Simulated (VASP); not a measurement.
# YTaP (P4/nmm) in VASP: single point with r2SCAN+U

Aim: the single point of YTaP with r2SCAN+U.

Program: VASP 6.6.1. These are calculated values, not measurements. Logs are shortened: lines on timing, memory, paths and dates and some standing lists are left out, and cuts for length are marked.

### Step 1. The cell of the first run

Symmetry: P4/nmm, No. 129, tetragonal system. Conventional cell: a = 3.587 Å, b = 3.587 Å, c = 9.081 Å, α = 90.00°, β = 90.00°, γ = 90.00°. Within 3.4 Å of Y (site symmetry 4mm) lie 1 P at 2.57 Å and 4 Y at 3.12 Å and 4 Ta at 3.31 Å. Within 3.4 Å of Ta (site symmetry 4mm) lie 5 P at 2.56 to 2.57 Å and 4 Y at 3.31 Å. Within 3.4 Å of P (site symmetry 4mm) lie 5 Ta at 2.56 to 2.57 Å and 1 Y at 2.57 Å and 4 P at 3.31 Å.

### Step 2. Single point, r2SCAN+U

File POSCAR:

```
YTaP
1.0
    3.5867980000      0.0000000000      0.0000000000
    0.0000000000      3.5867980000      0.0000000000
    0.0000000000      0.0000000000      9.0805010000
Y Ta P
2 2 2
Direct
    0.0000000000      0.5000000000      0.9000000000
    0.5000000000      0.0000000000      0.1000000000
    0.0000000000      0.5000000000      0.3350000000
    0.5000000000      0.0000000000      0.6650000000
    0.0000000000      0.5000000000      0.6170000000
    0.5000000000      0.0000000000      0.3830000000
```

File INCAR.step1:

```
SYSTEM = YTaP
  PREC = Accurate
  ENCUT = 550
  ISMEAR = 0
  SIGMA = 0.0157
  LREAL = .False.
  LASPH = .True.
  NELM = 200
  LMAXMIX = 4
  LDAU = .True.
  LDAUTYPE = 2
  LDAUL = 2 -1 -1
  LDAUU = 1 0 0
  LDAUJ = 0 0 0
  NBANDS = 38
  GGA = PE
  ALGO = Normal
  EDIFF = 1E-5
  LWAVE = .True.
  LCHARG = .False.
  GGA_COMPAT = .False.
```

File INCAR.step2:

```
SYSTEM = YTaP
  PREC = Accurate
  ENCUT = 550
  EDIFF = 1E-6
  ISMEAR = 0
  SIGMA = 0.0157
  LREAL = .False.
  LASPH = .True.
  NELM = 200
  ALGO = Normal
  ISIF = 2
  LWAVE = .False.
  LCHARG = .False.
  LMAXMIX = 4
  LDAU = .True.
  LDAUTYPE = 2
  LDAUL = 2 -1 -1
  LDAUU = 1 0 0
  LDAUJ = 0 0 0
  LDAUPRINT = 1
  METAGGA = R2SCAN
  LMIXTAU = .True.
  NBANDS = 38
  ISTART = 1
  GGA_COMPAT = .False.
```

File KPOINTS:

```
Automatic mesh
0
Gamma
  5 5 2
  0 0 0
```

Potentials or basis: VASP PAW PBE potentials, release 64 (Y_sv, Ta_sv_GW, P).

Command:

```
$ cat potpaw_PBE.64/Y_sv/POTCAR potpaw_PBE.64/Ta_sv_GW/POTCAR potpaw_PBE.64/P/POTCAR > POTCAR
$ cp INCAR.step1 INCAR
$ mpirun -np 1 vasp_std > vasp.out
$ cp INCAR.step2 INCAR
$ mpirun -np 1 vasp_std > vasp.out
```

OUTCAR:

```text
SYSTEM = YTaP
   PREC = Accurate
   ENCUT = 550
   EDIFF = 1E-6
   ISMEAR = 0
   LREAL = .False.
   LASPH = .True.
   NELM = 200
   ISIF = 2
   METAGGA = R2SCAN
   ISTART = 1

 ion  position               nearest neighbor table
   1  0.000  0.500  0.900-   5 2.57   2 3.12   2 3.12   2 3.12   2 3.12   4 3.31   4 3.31   4 3.31
                             4 3.31
   2  0.500  0.000  0.100-   6 2.57   1 3.12   1 3.12   1 3.12   1 3.12   3 3.31   3 3.31   3 3.31
                             3 3.31
   3  0.000  0.500  0.335-   5 2.56   6 2.57   6 2.57   6 2.57   6 2.57   2 3.31   2 3.31   2 3.31
                             2 3.31
   4  0.500  0.000  0.665-   6 2.56   5 2.57   5 2.57   5 2.57   5 2.57   1 3.31   1 3.31   1 3.31
                             1 3.31
   5  0.000  0.500  0.617-   3 2.56   1 2.57   4 2.57   4 2.57   4 2.57   4 2.57
   6  0.500  0.000  0.383-   4 2.56   2 2.57   3 2.57   3 2.57   3 2.57   3 2.57

  LATTYP: Found a simple tetragonal cell.
 ALAT       =     3.5867980000
 C/A-ratio  =     2.5316454955

  Lattice vectors:

 A1 = (   3.5867980000,   0.0000000000,   0.0000000000)
 A2 = (   0.0000000000,   3.5867980000,   0.0000000000)
 A3 = (   0.0000000000,   0.0000000000,   9.0805010000)

Analysis of symmetry for initial positions (statically):
=====================================================================
 Subroutine PRICEL returns:
 Original cell was already a primitive cell.

 Routine SETGRP: Setting up the symmetry group for a
 simple tetragonal supercell.

 Subroutine GETGRP returns: Found 16 space group operations
 (whereof  8 operations were pure point group operations)
 out of a pool of 16 trial point group operations.

The static configuration has the point symmetry D_2d.
 The point group associated with its full space group is D_4h.

Analysis of symmetry for dynamics (positions and initial velocities):
=====================================================================
 Subroutine PRICEL returns:
 Original cell was already a primitive cell.

 Routine SETGRP: Setting up the symmetry group for a
 simple tetragonal supercell.

 Subroutine GETGRP returns: Found 16 space group operations
 (whereof  8 operations were pure point group operations)
 out of a pool of 16 trial point group operations.

The dynamic configuration has the point symmetry D_2d.
 The point group associated with its full space group is D_4h.

 Subroutine INISYM returns: Found 16 space group operations
 (whereof  8 operations are pure point group operations),
 and found     1 'primitive' translations

----------------------------------------------------------------------------------------

                                     Primitive cell

  volume of cell :     116.8217

  direct lattice vectors                    reciprocal lattice vectors
     3.586798000  0.000000000  0.000000000     0.278800200  0.000000000  0.000000000
     0.000000000  3.586798000  0.000000000     0.000000000  0.278800200  0.000000000
     0.000000000  0.000000000  9.080501000     0.000000000  0.000000000  0.110126082

  length of vectors
     3.586798000  3.586798000  9.080501000     0.278800200  0.278800200  0.110126082

  position of ions in fractional coordinates (direct lattice)
     0.000000000  0.500000000  0.900000000
     0.500000000  0.000000000  0.100000000
[... 105 lines left out ...]
   LEPSILON=     F    determine dielectric tensor
   LRPA    =     F    only Hartree local field effects (RPA)
 non-spin polarized calculation
 Gauss-broadening in eV      SIGMA  =   0.02
  energy-cutoff  :      550.00
  volume of cell :      116.82
 maximum number of plane-waves:      3440
 NGX is ok and might be reduce to    28

atom =   1  type =  1  l = 2

 onsite density matrix

spin component  1

  0.0869  0.0000  0.0000 -0.0000  0.0000
  0.0000  0.0998 -0.0000  0.0000 -0.0000
  0.0000 -0.0000  0.1528 -0.0000 -0.0000
 -0.0000  0.0000 -0.0000  0.0998  0.0000
  0.0000 -0.0000 -0.0000  0.0000  0.1545

spin component  2

  0.0869  0.0000  0.0000 -0.0000  0.0000
  0.0000  0.0998 -0.0000  0.0000 -0.0000
  0.0000 -0.0000  0.1528 -0.0000 -0.0000
 -0.0000  0.0000 -0.0000  0.0998  0.0000
  0.0000 -0.0000 -0.0000  0.0000  0.1545

 occupancies and eigenvectors

  o =  0.0869  v =  1.0000  0.0000  0.0000  0.0000  0.0000  0.0000  0.0000  0.0000  0.0000  0.0000      0.0000  0.0000  0.0000  0.0000  0.0000  0.0000  0.0000  0.0000  0.0000  0.0000
  o =  0.0869  v =  0.0000  0.0000  0.0000  0.0000  0.0000  1.0000  0.0000  0.0000  0.0000  0.0000      0.0000  0.0000  0.0000  0.0000  0.0000  0.0000  0.0000  0.0000  0.0000  0.0000
  o =  0.0998  v =  0.0000  0.0000 -0.0000  1.0000 -0.0000  0.0000  0.0000  0.0000  0.0000  0.0000      0.0000  0.0000  0.0000  0.0000  0.0000  0.0000  0.0000  0.0000  0.0000  0.0000
  o =  0.0998  v =  0.0000  0.0000  0.0000  0.0000  0.0000  0.0000  0.0000 -0.0000  1.0000 -0.0000      0.0000  0.0000  0.0000  0.0000  0.0000  0.0000  0.0000  0.0000  0.0000  0.0000
  o =  0.0998  v =  0.0000  0.0000  0.0000  0.0000  0.0000  0.0000  1.0000  0.0000 -0.0000  0.0000      0.0000  0.0000  0.0000  0.0000  0.0000  0.0000  0.0000  0.0000  0.0000  0.0000
  o =  0.0998  v =  0.0000  1.0000  0.0000 -0.0000  0.0000  0.0000  0.0000  0.0000  0.0000  0.0000      0.0000  0.0000  0.0000  0.0000  0.0000  0.0000  0.0000  0.0000  0.0000  0.0000
  o =  0.1528  v =  0.0000  0.0000  0.0000  0.0000  0.0000  0.0000 -0.0000  1.0000  0.0000  0.0000      0.0000  0.0000  0.0000  0.0000  0.0000  0.0000  0.0000  0.0000  0.0000  0.0000
  o =  0.1528  v =  0.0000 -0.0000  1.0000  0.0000  0.0000  0.0000  0.0000  0.0000  0.0000  0.0000      0.0000  0.0000  0.0000  0.0000  0.0000  0.0000  0.0000  0.0000  0.0000  0.0000
  o =  0.1545  v =  0.0000  0.0000  0.0000  0.0000  0.0000  0.0000  0.0000  0.0000 -0.0000 -1.0000      0.0000  0.0000  0.0000  0.0000  0.0000  0.0000  0.0000  0.0000  0.0000  0.0000
  o =  0.1545  v =  0.0000  0.0000  0.0000 -0.0000 -1.0000  0.0000  0.0000  0.0000  0.0000  0.0000      0.0000  0.0000  0.0000  0.0000  0.0000  0.0000  0.0000  0.0000  0.0000  0.0000

atom =   2  type =  1  l = 2

 onsite density matrix

spin component  1

  0.0869 -0.0000  0.0000  0.0000  0.0000
 -0.0000  0.0998 -0.0000  0.0000 -0.0000
  0.0000 -0.0000  0.1528 -0.0000 -0.0000
  0.0000  0.0000 -0.0000  0.0998  0.0000
  0.0000 -0.0000 -0.0000  0.0000  0.1545

spin component  2

  0.0869 -0.0000  0.0000  0.0000  0.0000
 -0.0000  0.0998 -0.0000  0.0000 -0.0000
  0.0000 -0.0000  0.1528 -0.0000 -0.0000
  0.0000  0.0000 -0.0000  0.0998  0.0000
  0.0000 -0.0000 -0.0000  0.0000  0.1545

 occupancies and eigenvectors

  o =  0.0869  v =  1.0000  0.0000  0.0000  0.0000  0.0000  0.0000  0.0000  0.0000  0.0000  0.0000      0.0000  0.0000  0.0000  0.0000  0.0000  0.0000  0.0000  0.0000  0.0000  0.0000
  o =  0.0869  v =  0.0000  0.0000  0.0000  0.0000  0.0000  1.0000  0.0000  0.0000  0.0000  0.0000      0.0000  0.0000  0.0000  0.0000  0.0000  0.0000  0.0000  0.0000  0.0000  0.0000
  o =  0.0998  v =  0.0000  1.0000 -0.0000  0.0000 -0.0000  0.0000  0.0000  0.0000  0.0000  0.0000      0.0000  0.0000  0.0000  0.0000  0.0000  0.0000  0.0000  0.0000  0.0000  0.0000
  o =  0.0998  v =  0.0000  0.0000  0.0000  0.0000  0.0000  0.0000  1.0000 -0.0000  0.0000 -0.0000      0.0000  0.0000  0.0000  0.0000  0.0000  0.0000  0.0000  0.0000  0.0000  0.0000
  o =  0.0998  v =  0.0000  0.0000  0.0000  0.0000  0.0000  0.0000  0.0000  0.0000 -1.0000 -0.0000      0.0000  0.0000  0.0000  0.0000  0.0000  0.0000  0.0000  0.0000  0.0000  0.0000
  o =  0.0998  v =  0.0000  0.0000  0.0000 -1.0000 -0.0000  0.0000  0.0000  0.0000  0.0000  0.0000      0.0000  0.0000  0.0000  0.0000  0.0000  0.0000  0.0000  0.0000  0.0000  0.0000
  o =  0.1528  v =  0.0000  0.0000  0.0000  0.0000  0.0000  0.0000  0.0000  1.0000  0.0000  0.0000      0.0000  0.0000  0.0000  0.0000  0.0000  0.0000  0.0000  0.0000  0.0000  0.0000
  o =  0.1528  v =  0.0000  0.0000  1.0000  0.0000  0.0000  0.0000  0.0000  0.0000  0.0000  0.0000      0.0000  0.0000  0.0000  0.0000  0.0000  0.0000  0.0000  0.0000  0.0000  0.0000
  o =  0.1545  v =  0.0000  0.0000  0.0000  0.0000  0.0000  0.0000  0.0000  0.0000  0.0000 -1.0000      0.0000  0.0000  0.0000  0.0000  0.0000  0.0000  0.0000  0.0000  0.0000  0.0000
  o =  0.1545  v =  0.0000  0.0000  0.0000  0.0000 -1.0000  0.0000  0.0000  0.0000  0.0000  0.0000      0.0000  0.0000  0.0000  0.0000  0.0000  0.0000  0.0000  0.0000  0.0000  0.0000

 number of electron      57.9999997 magnetization

 Free energy of the ion-electron system (eV)
  ---------------------------------------------------
  ext. energy  EPLUGINS =         0.00000000
  ---------------------------------------------------
  free energy    TOTEN  =      -160.97589025 eV

  energy without entropy =     -160.97475056  energy(sigma->0) =     -160.97532041

 E-fermi :   7.6655     XC(G=0): -12.2107

 val. band max:        7.6580126587   @ k =   0.4000   0.2000   0.5000
 cond. band min:       7.8029125534   @ k =   0.2000   0.2000   0.5000
 fundamental gap:      0.1448998947
 Fermi energy:         7.6655381960

 k-point     1 :       0.0000    0.0000    0.0000
  band No.  band energies     occupation
      1     -62.8526      2.00000
      2     -62.8513      2.00000
      3     -35.8985      2.00000
      4     -35.6604      2.00000
      5     -28.6123      2.00000
      6     -28.6123      2.00000
[... 481 lines left out ...]
     37      10.6985      0.00000
     38      10.9685      0.00000

------------------------ aborting loop because EDIFF is reached ----------------------------------------

  FORCE on cell =-STRESS in cart. coord.  units (eV):
  Direction    XX          YY          ZZ          XY          YZ          ZX
  --------------------------------------------------------------------------------------
  -------------------------------------------------------------------------------------
  Total        2.1858503      2.1858503     10.9607497      0.0000000      0.0000000      0.0000000
  in kB       29.9783235     29.9783235    150.3236095      0.0000000      0.0000000      0.0000000
  external PRESSURE =      70.0934189 kB  Pullay stress =       0.0000000 kB

 VOLUME and BASIS-vectors are now :
 -----------------------------------------------------------------------------
  energy-cutoff  :      550.00
  volume of cell :      116.82
      direct lattice vectors                 reciprocal lattice vectors
     3.586798000  0.000000000  0.000000000     0.278800200  0.000000000  0.000000000
     0.000000000  3.586798000  0.000000000     0.000000000  0.278800200  0.000000000
     0.000000000  0.000000000  9.080501000     0.000000000  0.000000000  0.110126082

 POSITION                                       TOTAL-FORCE (eV/Angst)
 -----------------------------------------------------------------------------------
      0.00000      1.79340      8.17245         0.000000     -0.000000      0.472317
      1.79340      0.00000      0.90805        -0.000000      0.000000     -0.472317
      0.00000      1.79340      3.04197         0.000000      0.000000      0.486237
      1.79340      0.00000      6.03853         0.000000     -0.000000     -0.486237
      0.00000      1.79340      5.60267         0.000000      0.000000     -1.424355
      1.79340      0.00000      3.47783         0.000000      0.000000      1.424355
 -----------------------------------------------------------------------------------
    total drift:                               -0.000000      0.000000      0.000000

  FREE ENERGIE OF THE ION-ELECTRON SYSTEM (eV)
  ---------------------------------------------------
  free  energy   TOTEN  =      -160.9758902460 eV

  energy  without entropy=     -160.9747505649  energy(sigma->0) =     -160.97532041
```

Wall time 3.2 min (1 thread of Intel Xeon Platinum 8375C at 2.90GHz (Ice Lake), shared host); peak memory 0.28 GiB.

What came out:

| Item | Value |
| --- | --- |
| Free energy | -160.9759 eV |
| Pressure | 7.0 GPa |
| Largest force | 1.424 eV/Å |
| Band gap on the k mesh | zero (bands 29 and 30 overlap by 0.67 eV) |

Forces on the atoms (eV/Å):
```
Y    0.000  0.000  0.472
Y    0.000  0.000 -0.472
Ta   0.000  0.000  0.486
Ta   0.000  0.000 -0.486
P    0.000  0.000 -1.424
P    0.000  0.000  1.424
```

Eigenvalues of the final occupation matrices:
```
    site  spin  trace               eigenvalues
site 1 d     1   0.59  0.09 0.10 0.10 0.15 0.15
site 1 d     2   0.59  0.09 0.10 0.10 0.15 0.15
site 2 d     1   0.59  0.09 0.10 0.10 0.15 0.15
site 2 d     2   0.59  0.09 0.10 0.10 0.15 0.15
```

Caveat: the stress differs along the axes, from 3 to 15 GPa; the PAW data sets were made with another functional, which shifts forces and pressure a little; spin-orbit coupling is left out, which moves the levels of the heavy elements; U without spin polarisation on a metal has little footing; the U is typed as a test and isn't derived for this compound.

The gap in the log of VASP goes by the Fermi energy; the results here count the filled bands.